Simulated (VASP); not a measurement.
# InO in VASP: a series of runs, part 2 of 2

VASP 6.6.1. Earlier steps stand in the parts before.

### Step 3. Single point, PBE

Input file INCAR:

```
PREC = Accurate ; ENCUT = 600
EDIFF = 1E-6 ; ISMEAR = -1
SIGMA = 0.03 ; LREAL = False
LASPH = True ; NELM = 120
ALGO = Normal ; ISIF = 2
LWAVE = False ; LCHARG = True
GGA = PE ; LELF = True
LVHAR = True ; NBANDS = 27
GGA_COMPAT = False
```

Input file KPOINTS:

```
Automatic mesh
0
Gamma
  5 5 2
```

Input file POSCAR:

```
InO
1.0
    3.4536138013      0.0000000000      0.0000000000
   -1.7268069007      2.9909172868      0.0000000000
    0.0000000000      0.0000000000     15.8771000000
In O
2 2
Direct
    0.6666666667      0.3333333333      0.4099790000
    0.6666666667      0.3333333333      0.5900210000
    0.0000000000      0.0000000000      0.3601330000
    0.0000000000      0.0000000000      0.6398670000
```

Potentials or basis: VASP PAW PBE potentials, release 64 (In_d, O).

Launch:

```bash
$ cat potpaw_PBE.64/In_d/POTCAR potpaw_PBE.64/O/POTCAR > POTCAR
$ mpirun -np 1 vasp_std > vasp.out
```

OUTCAR:

```text
PREC = Accurate
   ENCUT = 600
   EDIFF = 1E-6
   ISMEAR = -1
   LREAL = False
   LASPH = True
   NELM = 120
   ISIF = 2
   GGA = PE

 ion  position               nearest neighbor table
   1  0.667  0.333  0.410-   3 2.15   3 2.15   3 2.15   2 2.86
   2  0.667  0.333  0.590-   4 2.15   4 2.15   4 2.15   1 2.86
   3  0.000  0.000  0.360-   1 2.15   1 2.15   1 2.15
   4  0.000  0.000  0.640-   2 2.15   2 2.15   2 2.15

  LATTYP: Found a hexagonal cell.
 ALAT       =     3.4536138013
 C/A-ratio  =     4.5972424577

  Lattice vectors:

 A1 = (   3.4536138013,   0.0000000000,   0.0000000000)
 A2 = (  -1.7268069007,   2.9909172868,   0.0000000000)
 A3 = (   0.0000000000,   0.0000000000,  15.8771000000)

Analysis of symmetry for initial positions (statically):
=====================================================================
 Subroutine PRICEL returns:
 Original cell was already a primitive cell.

 Routine SETGRP: Setting up the symmetry group for a
 hexagonal supercell.

 Subroutine GETGRP returns: Found 12 space group operations
 (whereof 12 operations were pure point group operations)
 out of a pool of 24 trial point group operations.

The static configuration has the point symmetry D_3h.

Analysis of symmetry for dynamics (positions and initial velocities):
=====================================================================
 Subroutine PRICEL returns:
 Original cell was already a primitive cell.

 Routine SETGRP: Setting up the symmetry group for a
 hexagonal supercell.

 Subroutine GETGRP returns: Found 12 space group operations
 (whereof 12 operations were pure point group operations)
[... 103 lines left out ...]
   NUPDOWN=      -1.0000    fix difference up-down
   EMIN   =  10.00;   EMAX   =-10.00  energy-range for DOS
   EFERMI =   0.00;   METHOD = LEGACY
   ISMEAR =    -1;   SIGMA  =   0.03  broadening in eV -4-tet -1-fermi 0-gaus
   EFERMI_NEDOS =   21; number of points for ismear=-14 and -15
   IALGO  =     38    algorithm
   IMIX   =      4    mixing-type and parameters
     AMIX     =   0.40;   BMIX     =  1.00
     AMIX_MAG =   1.60;   BMIX_MAG =  1.00
  volume/ion in A,a.u.               =      41.00       276.69
  Fermi-wavevector in a.u.,A,eV,Ry     =   1.005510  1.900138 13.756166  1.011050
  Thomas-Fermi vector in A             =   2.138194
   LORBIT       =      0    0 simple, 1 ext, 2 COOP (PROOUT), +10 PAW based schemes
   GGA     = PE    functional components
   LHFCALC =     F    Hartree Fock is set to
   AEXX    =    0.0000 exact exchange contribution
   IVDW    =     0    specifies the selected vdW correction
   LEPSILON=     F    determine dielectric tensor
   LRPA    =     F    only Hartree local field effects (RPA)
 non-spin polarized calculation
  energy-cutoff  :      600.00
  volume of cell :      164.00
 maximum number of plane-waves:      5498
 NGX is ok and might be reduce to    28

 number of electron      38.0000000 magnetization

 Free energy of the ion-electron system (eV)
  ---------------------------------------------------
  ext. energy  EPLUGINS =         0.00000000
  ---------------------------------------------------
  free energy    TOTEN  =       -19.42226740 eV

  energy without entropy =      -19.42220843  energy(sigma->0) =      -19.42223791

 E-fermi :  -1.4671     XC(G=0):  -4.8862

 val. band max:       -1.7190696106   @ k =   0.4000   0.2000   0.0000
 cond. band min:      -1.2707879552   @ k =   0.0000   0.0000   0.5000
 fundamental gap:      0.4482816555
 Fermi energy:        -1.4671479202

 k-point     1 :       0.0000    0.0000    0.0000
  band No.  band energies     occupation
      1     -19.2879      2.00000
      2     -19.2682      2.00000
      3     -15.1725      2.00000
      4     -15.1725      2.00000
      5     -15.1288      2.00000
      6     -15.1288      2.00000
[... 289 lines left out ...]
     26       7.8687      0.00000
     27       7.9993      0.00000

------------------------ aborting loop because EDIFF is reached ----------------------------------------

  FORCE on cell =-STRESS in cart. coord.  units (eV):
  Direction    XX          YY          ZZ          XY          YZ          ZX
  --------------------------------------------------------------------------------------
  -------------------------------------------------------------------------------------
  Total       -0.0729594     -0.0729594     -0.1089101      0.0000000      0.0000000      0.0000000
  in kB       -0.7127591     -0.7127591     -1.0639697      0.0000000      0.0000000      0.0000000
  external PRESSURE =      -0.8298293 kB  Pullay stress =       0.0000000 kB

 VOLUME and BASIS-vectors are now :
 -----------------------------------------------------------------------------
  energy-cutoff  :      600.00
  volume of cell :      164.00
      direct lattice vectors                 reciprocal lattice vectors
     3.453613801  0.000000000  0.000000000     0.289551773  0.167172794  0.000000000
    -1.726806901  2.990917287  0.000000000     0.000000000  0.334345588  0.000000000
     0.000000000  0.000000000 15.877100000     0.000000000  0.000000000  0.062983794

 POSITION                                       TOTAL-FORCE (eV/Angst)
 -----------------------------------------------------------------------------------
      1.72681      0.99697      6.50928        -0.000000     -0.000000     -0.006851
      1.72681      0.99697      9.36782         0.000000      0.000000      0.006851
      0.00000      0.00000      5.71787         0.000000      0.000000      0.011586
      0.00000      0.00000     10.15923        -0.000000     -0.000000     -0.011586
 -----------------------------------------------------------------------------------
    total drift:                                0.000000     -0.000000      0.000000

  FREE ENERGIE OF THE ION-ELECTRON SYSTEM (eV)
  ---------------------------------------------------
  free  energy   TOTEN  =       -19.4222674000 eV

  energy  without entropy=      -19.4222084300  energy(sigma->0) =      -19.42223791
```

Run time: 89 s. Hardware: 1 thread of Intel Xeon (Emerald Rapids), shared host; peak memory 0.32 GiB.

Results:

- Free energy: -19.4223 eV
- Largest force: 0.012 eV/Å
- Band gap on the k mesh: 0.45 eV (least direct gap 1.09 eV)

Forces on the atoms (eV/Å):
```
In   0.000  0.000 -0.007
In   0.000  0.000  0.007
O    0.000  0.000  0.012
O    0.000  0.000 -0.012
```

Levels at points of the mesh, in eV from the valence-band top:
```
           k point  band 15  band 16  band 17  band 18  band 19  band 20  band 21  band 22  band 23  band 24
(0.00, 0.00, 0.00)    -1.62    -1.62    -1.59    -1.59    -0.64     0.45     3.36     6.25     6.27     8.18
(0.00, 0.00, 0.50)    -1.62    -1.62    -1.59    -1.59    -0.64     0.45     3.36     6.01     6.71     7.42
```

Caveat: the k points lie up to 0.42 Å⁻¹ apart; there is no dipole correction, which matters where the two faces differ; spin-orbit coupling is left out, which moves the levels of the heavy elements.

### Step 4. Single point, PBE

Input file INCAR:

```
SYSTEM = InO
  ALGO = Normal
  EDIFF = 1E-6
  ENCUT = 600
  GGA = PE
  GGA_COMPAT = .False.
  ISIF = 2
  ISMEAR = -1
  LASPH = .True.
  LCHARG = .False.
  LREAL = .False.
  LWAVE = .False.
  NBANDS = 27
  NELM = 120
  PREC = Accurate
  SIGMA = 0.05
```

Input file KPOINTS:

```
k-points
0
Gamma
  5 5 1
  0 0 0
```

POSCAR is that of step 3.

Launch:

```bash
$ cat potpaw_PBE.64/In_d/POTCAR potpaw_PBE.64/O/POTCAR > POTCAR
$ mpirun -np 1 vasp_std > vasp.out
```

It took 49 s on 1 thread of Oxide Virtual Turin-like, shared host; peak memory 0.27 GiB.

Results (log left out):

| Item | Value |
| --- | --- |
| Free energy | -19.4226 eV |
| Largest force | 0.016 eV/Å |
| Band gap on the k mesh | 0.45 eV (least direct gap 1.09 eV) |

Forces on the atoms (eV/Å):
```
In   0.000  0.000 -0.015
In   0.000  0.000  0.015
O    0.000  0.000  0.016
O    0.000  0.000 -0.016
```

Levels at points of the mesh, in eV from the valence-band top:
```
           k point  band 16  band 17  band 18  band 19  band 20  band 21  band 22  band 23
(0.00, 0.00, 0.00)    -1.62    -1.58    -1.58    -0.64     0.45     3.37     6.25     6.27
```

Caveat: the k points lie up to 0.42 Å⁻¹ apart; there is no dipole correction, which matters where the two faces differ; spin-orbit coupling is left out, which moves the levels of the heavy elements.

### Step 5. Overview

```csv
level,k mesh,smearing,gap on the mesh (eV),largest force (eV/Å)
PBEsol,5 × 5 × 2,fermi-dirac 0.03 eV,0.41,0.25
PBE,5 × 5 × 2,fermi-dirac 0.03 eV,0.45,0.01
PBE,5 × 5 × 1,fermi-dirac 0.05 eV,0.45,0.02
```

Alike in all rows: task single point; potentials or basis VASP PAW PBE potentials, release 64 (In_d, O); no spin polarisation; cell as given; cutoff (eV) 600.

Caveats: all runs use coarse meshes; there is no dipole correction, which matters where the two faces differ; spin-orbit coupling is left out, which moves the levels of the heavy elements; the PAW data sets were made with another functional, which shifts forces and pressure a little (at least some runs).

Total energies depend on the potentials used, so only differences within one code and one set of settings carry meaning.
